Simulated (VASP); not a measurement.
# ZnSe (Stilleite) (Imm2) in VASP: further runs

Runs on ZnSe (Stilleite). Level: PBE. Tasks: single point.

Program: VASP 6.6.1. These are calculated values, not measurements. Logs are shortened: lines on timing, memory, paths and dates and some standing lists are left out, and cuts for length are marked.

### 1 The cell of the first run

It takes space group Imm2 (No. 44, orthorhombic). Conventional cell: a = 3.947 Å, b = 4.068 Å, c = 5.668 Å, α = 90.00°, β = 90.00°, γ = 90.00°. Zn (site symmetry mm2) has 4 Se at 2.43 to 2.48 Å within 3.2 Å. Se (site symmetry mm2) has 4 Zn at 2.43 to 2.48 Å within 3.2 Å.

### 2 Single point, PBE

INCAR

```
PREC = Accurate ; ENCUT = 500
EDIFF = 1E-6 ; ISMEAR = 0
SIGMA = 0.02 ; LREAL = False
LASPH = True ; NELM = 120
ALGO = Normal ; ISIF = 2
LWAVE = False ; LCHARG = False
GGA = PE ; NBANDS = 16
GGA_COMPAT = False
```

KPOINTS

```
regular mesh
0
Gamma
  6 6 6
```

POSCAR

```
ZnSe
1.0
   -0.0425070000      2.8338000000      2.8338000000
    2.8338000000     -0.0425070000      2.8338000000
    2.7912930000      2.7912930000      0.0000000000
Zn Se
1 1
Direct
    0.0000000000      0.0000000000      0.0000000000
    0.2500000000      0.2500000000      0.2500000000
```

Potentials or basis: VASP PAW PBE potentials, release 64 (Zn, Se).

Launch:

```console
> cat potpaw_PBE.64/Zn/POTCAR potpaw_PBE.64/Se/POTCAR > POTCAR
> mpirun -np 1 vasp_std > vasp.out
```

OUTCAR:

```text
PREC = Accurate
   ENCUT = 500
   EDIFF = 1E-6
   ISMEAR = 0
   LREAL = False
   LASPH = True
   NELM = 120
   ISIF = 2
   GGA = PE

 ion  position               nearest neighbor table
   1  0.000  0.000  0.000-   2 2.43   2 2.43   2 2.48   2 2.48
   2  0.250  0.250  0.250-   1 2.43   1 2.43   1 2.48   1 2.48

  LATTYP: Found a body centered orthorhombic cell.
 ALAT       =     3.9474844172
 B/A-ratio  =     1.0304568528
 C/A-ratio  =     1.4357498095

  Lattice vectors:

 A1 = (   0.0425070000,  -2.8338000000,  -2.8338000000)
 A2 = (  -0.0425070000,   2.8338000000,  -2.8338000000)
 A3 = (   2.8338000000,  -0.0425070000,   2.8338000000)

Analysis of symmetry for initial positions (statically):
=====================================================================
 Subroutine PRICEL returns:
 Original cell was already a primitive cell.

 Routine SETGRP: Setting up the symmetry group for a
 body centered orthorhombic supercell.

 Subroutine GETGRP returns: Found  4 space group operations
 (whereof  4 operations were pure point group operations)
 out of a pool of  8 trial point group operations.

The static configuration has the point symmetry C_2v.

Analysis of symmetry for dynamics (positions and initial velocities):
=====================================================================
 Subroutine PRICEL returns:
 Original cell was already a primitive cell.

 Routine SETGRP: Setting up the symmetry group for a
 body centered orthorhombic supercell.

 Subroutine GETGRP returns: Found  4 space group operations
 (whereof  4 operations were pure point group operations)
 out of a pool of  8 trial point group operations.

The dynamic configuration has the point symmetry C_2v.

 Subroutine INISYM returns: Found  4 space group operations
 (whereof  4 operations are pure point group operations),
 and found     1 'primitive' translations

----------------------------------------------------------------------------------------

                                     Primitive cell

  volume of cell :      45.5030

  direct lattice vectors                    reciprocal lattice vectors
    -0.042507000  2.833800000  2.833800000    -0.173834017  0.173834017  0.176441527
     2.833800000 -0.042507000  2.833800000     0.173834017 -0.173834017  0.176441527
     2.791293000  2.791293000  0.000000000     0.179128454  0.179128454 -0.176441527

  length of vectors
     4.007823814  4.007823814  3.947484417     0.302602286  0.302602286  0.308716081

  position of ions in fractional coordinates (direct lattice)
     0.000000000  0.000000000  0.000000000
     0.250000000  0.250000000  0.250000000

  ion indices of the primitive-cell ions
   primitive index   ion index
                 1           1
                 2           2

----------------------------------------------------------------------------------------

 KPOINTS: regular mesh

Automatic generation of k-mesh.
 Grid dimensions read from file:
 generate k-points for:    6    6    6

 Generating k-lattice:

  Cartesian coordinates                     Fractional coordinates (reciprocal lattice)
    -0.028972336  0.028972336  0.029406921     0.166666667  0.000000000  0.000000000
     0.028972336 -0.028972336  0.029406921     0.000000000  0.166666667  0.000000000
     0.029854742  0.029854742 -0.029406921     0.000000000  0.000000000  0.166666667

  Length of vectors
     0.050433714  0.050433714  0.051452680

  Shift w.r.t. Gamma in fractional coordinates (k-lattice)
     0.000000000  0.000000000  0.000000000

 Subroutine IBZKPT returns following result:
 ===========================================

 Found     46 irreducible k-points:

 Following reciprocal coordinates:
            Coordinates               Weight
  0.000000  0.000000  0.000000      1.000000
  0.166667  0.000000  0.000000      4.000000
  0.333333  0.000000  0.000000      4.000000
  0.500000  0.000000  0.000000      2.000000
  0.166667  0.166667  0.000000      2.000000
  0.333333  0.166667  0.000000      4.000000
[... 16 lines left out ...]
 -0.166667  0.333333  0.166667      4.000000
  0.500000  0.500000  0.166667      4.000000
 [... further k-points ...]
   k-points           NKPTS =     46   k-points in BZ     NKDIM =     46   number of bands    NBANDS=     16
   number of dos      NEDOS =    301   number of ions     NIONS =      2
   total plane-waves  NPLWV =  27000
   dimension x,y,z NGX =    30 NGY =   30 NGZ =   30
   dimension x,y,z NGXF=    60 NGYF=   60 NGZF=   60
   ions per type =               1   1
   NGX,Y,Z   is equivalent  to a cutoff of  12.44, 12.44, 12.63 a.u.
   NGXF,Y,Z  is equivalent  to a cutoff of  24.89, 24.89, 25.27 a.u.
 SYSTEM =  unknown system
   PREC   = accura    normal or accurate (medium, high low for compatibility)
   ISTART =      0    job   : 0-new  1-cont  2-samecut
   ICHARG =      2    charge: 1-file 2-atom 10-const
   ISPIN  =      1    spin polarized calculation?
   LNONCOLLINEAR =      F non collinear calculations
   LSORBIT =      F    spin-orbit coupling
   LASPH  =      T    aspherical Exc in radial PAW
   ENCUT  =  500.0 eV  36.75 Ry    6.06 a.u.   7.31  7.31  7.20*2*pi/ulx,y,z
   NELM   =    120;   NELMIN=  2; NELMDL= -5     # of ELM steps
   EDIFF  = 0.1E-05   stopping-criterion for ELM
   LREAL  =      F    real-space projection
   EDIFFG = 0.1E-04   stopping-criterion for IOM
   NSW    =      0    number of steps for IOM
   IBRION =     -1    ionic relax: 0-MD 1-quasi-New 2-CG
   NFREE  =      0    steps in history (QN), initial steepest desc. (CG)
   ISIF   =      2    stress and relaxation
   ISYM   =      2    0-nonsym 1-usesym 2-fastsym
   POTIM  = 0.5000    time-step for ionic-motion
   TEBEG  =    0.0;   TEEND  =   0.0 temperature during run
   PSTRESS=    0.0 pullay stress
   NELECT =      18.0000    total number of electrons
   NUPDOWN=      -1.0000    fix difference up-down
   EMIN   =  10.00;   EMAX   =-10.00  energy-range for DOS
   EFERMI =   0.00;   METHOD = LEGACY
   ISMEAR =     0;   SIGMA  =   0.02  broadening in eV -4-tet -1-fermi 0-gaus
   EFERMI_NEDOS =   21; number of points for ismear=-14 and -15
   IALGO  =     38    algorithm
   IMIX   =      4    mixing-type and parameters
     AMIX     =   0.40;   BMIX     =  1.00
     AMIX_MAG =   1.60;   BMIX_MAG =  1.00
  volume/ion in A,a.u.               =      22.75       153.53
  Fermi-wavevector in a.u.,A,eV,Ry     =   1.201764  2.271004 19.650020  1.444236
  Thomas-Fermi vector in A             =   2.337564
   LORBIT       =      0    0 simple, 1 ext, 2 COOP (PROOUT), +10 PAW based schemes
   GGA     = PE    functional components
   LHFCALC =     F    Hartree Fock is set to
   AEXX    =    0.0000 exact exchange contribution
   IVDW    =     0    specifies the selected vdW correction
   LEPSILON=     F    determine dielectric tensor
   LRPA    =     F    only Hartree local field effects (RPA)
 non-spin polarized calculation
 Gauss-broadening in eV      SIGMA  =   0.02
  energy-cutoff  :      500.00
  volume of cell :       45.50
 maximum number of plane-waves:      1171
 NGX is ok and might be reduce to    30
   NGX = 15   NGY = 15   NGZ = 15

 number of electron      18.0000009 magnetization

 Free energy of the ion-electron system (eV)
  ---------------------------------------------------
  ext. energy  EPLUGINS =         0.00000000
  ---------------------------------------------------
  free energy    TOTEN  =        -6.00707370 eV

  energy without entropy =       -6.00707370  energy(sigma->0) =       -6.00707370

 E-fermi :   1.7609     XC(G=0):  -9.3209

 val. band max:        1.6747237074   @ k =   0.0000   0.0000   0.0000
 cond. band min:       2.9047259223   @ k =   0.0000   0.0000   0.0000
 fundamental gap:      1.2300022149
 Fermi energy:         1.7608586708

 k-point     1 :       0.0000    0.0000    0.0000
  band No.  band energies     occupation
      1     -11.6433      2.00000
      2      -4.9428      2.00000
      3      -4.9337      2.00000
      4      -4.9239      2.00000
      5      -4.5637      2.00000
      6      -4.5632      2.00000
[... 8 lines left out ...]
     15      13.0794      0.00000
     16      13.0874      0.00000

 k-point     2 :       0.1667    0.0000    0.0000
  band No.  band energies     occupation
      1     -11.4750      2.00000
      2      -4.9176      2.00000
      3      -4.9141      2.00000
      4      -4.9010      2.00000
      5      -4.5653      2.00000
      6      -4.5639      2.00000
[... 8 lines left out ...]
     15      12.2093      0.00000
     16      12.6676      0.00000

 k-point     3 :       0.3333    0.0000    0.0000
  band No.  band energies     occupation
      1     -11.0979      2.00000
      2      -4.8744      2.00000
      3      -4.8658      2.00000
      4      -4.7551      2.00000
      5      -4.5578      2.00000
      6      -4.5551      2.00000
[... 8 lines left out ...]
     15      12.5812      0.00000
     16      12.8478      0.00000

 k-point     4 :       0.5000    0.0000    0.0000
  band No.  band energies     occupation
      1     -10.8834      2.00000
      2      -4.8578      2.00000
      3      -4.8501      2.00000
      4      -4.5480      2.00000
      5      -4.5441      2.00000
      6      -4.4125      2.00000
[... 8 lines left out ...]
     15      14.4493      0.00000
     16      14.8621      0.00000
[... 324 lines left out ...]
 k-point    22 :      -0.3333    0.3333    0.1667
  band No.  band energies     occupation
      1     -10.6685      2.00000
      2      -4.8239      2.00000
      3      -4.7753      2.00000
      4      -4.6004      2.00000
      5      -4.5688      2.00000
      6      -4.3263      2.00000
[... 8 lines left out ...]
     15      14.7189      0.00000
     16      15.7303      0.00000

 k-point    23 :      -0.1667    0.3333    0.1667
  band No.  band energies     occupation
      1     -10.8283      2.00000
      2      -4.8519      2.00000
      3      -4.7987      2.00000
      4      -4.6922      2.00000
      5      -4.5462      2.00000
      6      -4.4996      2.00000
[... 8 lines left out ...]
     15      14.3170      0.00000
     16      15.6886      0.00000

 k-point    24 :       0.5000    0.5000    0.1667
  band No.  band energies     occupation
      1     -10.6525      2.00000
      2      -4.8660      2.00000
      3      -4.7032      2.00000
      4      -4.7016      2.00000
      5      -4.5291      2.00000
      6      -4.4093      2.00000
[... 8 lines left out ...]
     15      15.0809      0.00000
     16      15.8368      0.00000

 [... further k-points ...]

------------------------ aborting loop because EDIFF is reached ----------------------------------------

  FORCE on cell =-STRESS in cart. coord.  units (eV):
  Direction    XX          YY          ZZ          XY          YZ          ZX
  --------------------------------------------------------------------------------------
  -------------------------------------------------------------------------------------
  Total        0.6988025      0.6988025      0.6906444      0.5058056      0.0000000      0.0000000
  in kB       24.6051017     24.6051017     24.3178525     17.8096063      0.0000000      0.0000000
  external PRESSURE =      24.5093520 kB  Pullay stress =       0.0000000 kB

 VOLUME and BASIS-vectors are now :
 -----------------------------------------------------------------------------
  energy-cutoff  :      500.00
  volume of cell :       45.50
      direct lattice vectors                 reciprocal lattice vectors
    -0.042507000  2.833800000  2.833800000    -0.173834017  0.173834017  0.176441527
     2.833800000 -0.042507000  2.833800000     0.173834017 -0.173834017  0.176441527
     2.791293000  2.791293000  0.000000000     0.179128454  0.179128454 -0.176441527

 POSITION                                       TOTAL-FORCE (eV/Angst)
 -----------------------------------------------------------------------------------
      0.00000      0.00000      0.00000        -0.000000     -0.000000     -0.176138
      1.39565      1.39565      1.41690         0.000000      0.000000      0.176138
 -----------------------------------------------------------------------------------
    total drift:                               -0.000000     -0.000000      0.000018

  FREE ENERGIE OF THE ION-ELECTRON SYSTEM (eV)
  ---------------------------------------------------
  free  energy   TOTEN  =        -6.0070736976 eV

  energy  without entropy=       -6.0070736976  energy(sigma->0) =       -6.00707370
```

It took 48 s on 1 thread of AMD EPYC 7R13, shared host; peak memory 0.16 GiB.

Results:

```yaml
Free_energy: -6.0071 eV
Pressure: 2.5 GPa
Largest_force: 0.176 eV/Å
Band_gap_on_the_k_mesh: 1.23 eV, direct
```

Forces in eV/Å, atoms in the order of the input:
```
Zn   0.000  0.000 -0.176
Se   0.000  0.000  0.176
```

As with any semilocal functional, this PBE gap is likely too small.

### 3 Single point, PBE

INCAR

```
SYSTEM = ZnSe
  PREC = Accurate
  ENCUT = 500
  EDIFF = 1E-6
  ISMEAR = 0
  SIGMA = 0.02
  LREAL = .FALSE.
  LASPH = .TRUE.
  NELM = 120
  ALGO = Normal
  ISIF = 2
  LWAVE = .FALSE.
  LCHARG = .TRUE.
  GGA = PE
  LELF = .TRUE.
  LVHAR = .TRUE.
  NBANDS = 16
  GGA_COMPAT = .FALSE.
```

KPOINTS

```
Automatic mesh
0
G
  6 6 6
  0 0 0
```

POSCAR

```
ZnSe
1.0
   -0.0283380000      2.8338000000      2.8338000000
    2.8338000000     -0.0283380000      2.8338000000
    2.8054620000      2.8054620000      0.0000000000
Zn Se
1 1
Direct
    0.0000000000      0.0000000000      0.0000000000
    0.2500000000      0.2500000000      0.2500000000
```

Potentials or basis: VASP PAW PBE potentials, release 64 (Zn, Se).

Launch:

```console
> cat potpaw_PBE.64/Zn/POTCAR potpaw_PBE.64/Se/POTCAR > POTCAR
> mpirun -np 1 vasp_std > vasp.out
```

Run time: 62 s. Hardware: 1 thread of AMD EPYC 7R13, shared host; peak memory 0.16 GiB.

It converged, with:

```
Free energy            : -6.0114 eV
Pressure               : 2.4 GPa
Largest force          : 0.117 eV/Å
Band gap on the k mesh : 1.25 eV, direct
```

Forces on the atoms (eV/Å):
```
Zn   0.000  0.000 -0.117
Se   0.000  0.000  0.117
```

Stress tensor (GPa, compression positive):
```
2.41 1.19 0.00
1.19 2.41 0.00
0.00 0.00 2.39
```

Levels at points of the mesh, in eV from the valence-band top:
```tsv
k point	band 5	band 6	band 7	band 8	band 9	band 10	band 11	band 12	band 13	band 14
(0.00, 0.00, 0.00)	-6.22	-6.22	-0.07	-0.04	0.00	1.25	5.63	5.77	5.90	9.89
(0.50, 0.00, 0.00)	-6.20	-6.06	-5.26	-0.87	-0.86	2.56	6.31	6.45	8.53	10.92
(0.50, 0.50, 0.00)	-6.17	-6.04	-4.79	-2.31	-2.13	2.92	3.45	10.70	11.19	11.23
(0.00, 0.00, 0.50)	-6.20	-6.05	-5.27	-0.95	-0.94	2.45	6.23	6.37	8.55	10.95
(0.50, 0.00, 0.50)	-6.17	-6.04	-4.79	-2.22	-2.22	2.94	3.42	10.63	11.20	11.28
```

A hybrid or GW would open this gap; PBE tends to underestimate it.

### 4 Single point, PBE

INCAR

```
SYSTEM = ZnSe
PREC = Accurate
ENCUT = 500
EDIFF = 1E-6
ISMEAR = 0
SIGMA = 0.02
LREAL = .FALSE.
LASPH = .TRUE.
NELM = 120
ALGO = Normal
ISIF = 2
LWAVE = .FALSE.
LCHARG = .FALSE.
GGA = PE
NBANDS = 16
GGA_COMPAT = .FALSE.
```

KPOINTS

```
regular mesh
0
G
  6 6 6
  0 0 0
```

POSCAR

```
ZnSe
1.0
   -0.0141690000      2.8338000000      2.8338000000
    2.8338000000     -0.0141690000      2.8338000000
    2.8196310000      2.8196310000      0.0000000000
Zn Se
1 1
Direct
    0.0000000000      0.0000000000      0.0000000000
    0.2500000000      0.2500000000      0.2500000000
```

Launch:

```console
> cat potpaw_PBE.64/Zn/POTCAR potpaw_PBE.64/Se/POTCAR > POTCAR
> mpirun -np 1 vasp_std > vasp.out
```

Wall time 60 s (1 thread of AMD EPYC 7R13, shared host); peak memory 0.16 GiB.

The run converged. Its results:

```
Free energy            : -6.0139 eV
Pressure               : 2.4 GPa
Largest force          : 0.059 eV/Å
Band gap on the k mesh : 1.27 eV, direct
```

Forces on the atoms (eV/Å):
```
Zn   0.000  0.000 -0.059
Se   0.000  0.000  0.059
```

Stress tensor (GPa, compression positive):
```
2.37 0.59 0.00
0.59 2.37 0.00
0.00 0.00 2.37
```

Levels at points of the mesh, in eV from the valence-band top:
```csv
k point,band 6,band 7,band 8,band 9,band 10,band 11,band 12,band 13
"(0.00, 0.00, 0.00)",-6.20,-0.04,-0.02,0.00,1.27,5.71,5.78,5.85
"(0.50, 0.00, 0.00)",-6.04,-5.24,-0.87,-0.86,2.55,6.35,6.42,8.56
"(0.50, 0.50, 0.00)",-6.02,-4.77,-2.25,-2.16,2.96,3.45,10.72,11.22
"(0.00, 0.00, 0.50)",-6.04,-5.25,-0.91,-0.90,2.49,6.30,6.37,8.56
"(0.50, 0.00, 0.50)",-6.02,-4.77,-2.20,-2.20,2.96,3.44,10.70,11.23
```

As with any semilocal functional, this PBE gap is likely too small.

### 5 Single point, PBE

INCAR is that of step 4.

KPOINTS

```
Automatic mesh
0
G
  6 6 6
  0 0 0
```

POSCAR

```
ZnSe
1.0
    0.0141690000      2.8338000000      2.8338000000
    2.8338000000      0.0141690000      2.8338000000
    2.8479690000      2.8479690000      0.0000000000
Zn Se
1 1
Direct
    0.0000000000      0.0000000000      0.0000000000
    0.2500000000      0.2500000000      0.2500000000
```

Launch:

```console
> cat potpaw_PBE.64/Zn/POTCAR potpaw_PBE.64/Se/POTCAR > POTCAR
> mpirun -np 1 vasp_std > vasp.out
```

Run time: 68 s. Hardware: 1 thread of AMD EPYC 7R13, shared host; peak memory 0.16 GiB.

It converged, with:

| Item | Value |
| --- | --- |
| Free energy | -6.0139 eV |
| Pressure | 2.4 GPa |
| Largest force | 0.059 eV/Å |
| Band gap on the k mesh | 1.27 eV, direct |

Forces in eV/Å, atoms in the order of the input:
```
Zn   0.000  0.000  0.059
Se   0.000  0.000 -0.059
```

Stress tensor (GPa, compression positive):
```
 2.37 -0.59  0.00
-0.59  2.37  0.00
 0.00  0.00  2.37
```

Levels at points of the mesh, in eV from the valence-band top:
| k point | band 7 | band 8 | band 9 | band 10 | band 11 | band 12 |
| --- | --- | --- | --- | --- | --- | --- |
| (0.00, 0.00, 0.00) | -0.04 | -0.02 | 0.00 | 1.27 | 5.71 | 5.78 |
| (0.50, 0.00, 0.00) | -5.25 | -0.91 | -0.90 | 2.49 | 6.30 | 6.37 |
| (0.50, 0.50, 0.00) | -4.77 | -2.25 | -2.16 | 2.96 | 3.45 | 10.72 |
| (0.00, 0.00, 0.50) | -5.24 | -0.87 | -0.86 | 2.55 | 6.35 | 6.42 |
| (0.50, 0.00, 0.50) | -4.77 | -2.20 | -2.20 | 2.96 | 3.44 | 10.70 |

### 6 Summary

```csv
cell,gap on the mesh (eV),pressure (GPa),largest force (eV/Å)
"a = 4.008, b = 4.008, c = 3.947 Å, angles 60.5, 60.5, 61.0°, 2 atoms",1.23,2.5,0.18
"a = 4.008, b = 4.008, c = 3.968 Å, angles 60.3, 60.3, 60.7°, 2 atoms",1.25,2.4,0.12
"a = 4.008, b = 4.008, c = 3.988 Å, angles 60.2, 60.2, 60.3°, 2 atoms",1.27,2.4,0.06
"a = 4.008, b = 4.008, c = 4.028 Å, angles 59.8, 59.8, 59.7°, 2 atoms",1.27,2.4,0.06
```

Alike in all rows: task single point; level PBE; potentials or basis VASP PAW PBE potentials, release 64 (Zn, Se); no spin polarisation; k mesh 6 × 6 × 6; cutoff (eV) 500; smearing gaussian 0.02 eV.

Total energies depend on the potentials used, so only differences within one code and one set of settings carry meaning.
